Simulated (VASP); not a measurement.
The system is BeSe.

```
Be Se
1.0
     0.00000    2.53500    2.53500
     2.53500    0.00000    2.53500
     2.53500    2.53500    0.00000
Be Se
1 1
Direct
  0.00000 0.00000 0.00000
  0.25000 0.25000 0.25000
```

- Program: VASP 6.6.1
- Task: relaxation of volume and atoms at fixed shape
- Functional: PBE
- Potentials or basis: VASP PAW PBE potentials, release 64 (Be, Se)
- Cutoff: 600 eV
- k mesh: 5 × 5 × 5
- Occupations: gaussian, width 0.02 eV
- Spin: no spin polarisation

At the start: pressure 5.8 GPa; volume 16.29 Å³/atom.

Problem. Where does the relaxation end?

Solution. Over 3 steps the energy falls by 19.2 meV/atom and the volume is 17.42 Å³/atom (+6.9 %); space group F-43m (No. 216, to 0.1 Å) before and after.

The path:
| step | energy change (eV) | largest force (eV/Å) | pressure (GPa) | volume (Å³) |
| --- | --- | --- | --- | --- |
| 1 | 0.0000 | 0.0000 | 5.75 | 32.58 |
| 2 | -0.0363 | 0.0000 | -1.18 | 35.42 |
| 3 | -0.0385 | 0.0000 | 0.02 | 34.84 |

Final structure:
```cif
data_structure
_symmetry_space_group_name_H-M 'P 1'
_symmetry_Int_Tables_number 1
_cell_length_a 3.6660
_cell_length_b 3.6660
_cell_length_c 3.6660
_cell_angle_alpha 60.000
_cell_angle_beta 60.000
_cell_angle_gamma 60.000
_cell_volume 34.84
loop_
_atom_site_label
_atom_site_type_symbol
_atom_site_fract_x
_atom_site_fract_y
_atom_site_fract_z
_atom_site_occupancy
Be1 Be 0.00000 0.00000 0.00000 1
Se1 Se 0.25000 0.25000 0.25000 1
```

Caveat: the k points lie up to 0.42 Å⁻¹ apart in the final cell.

Timing: the PBE cell relaxation behind this (2 atoms in its input) needed 12 s on one MPI rank of AMD EPYC 7R13 (Zen 3). The command was `mpirun -np 1 vasp_std > vasp.out`. The host was shared, so the time is rough.
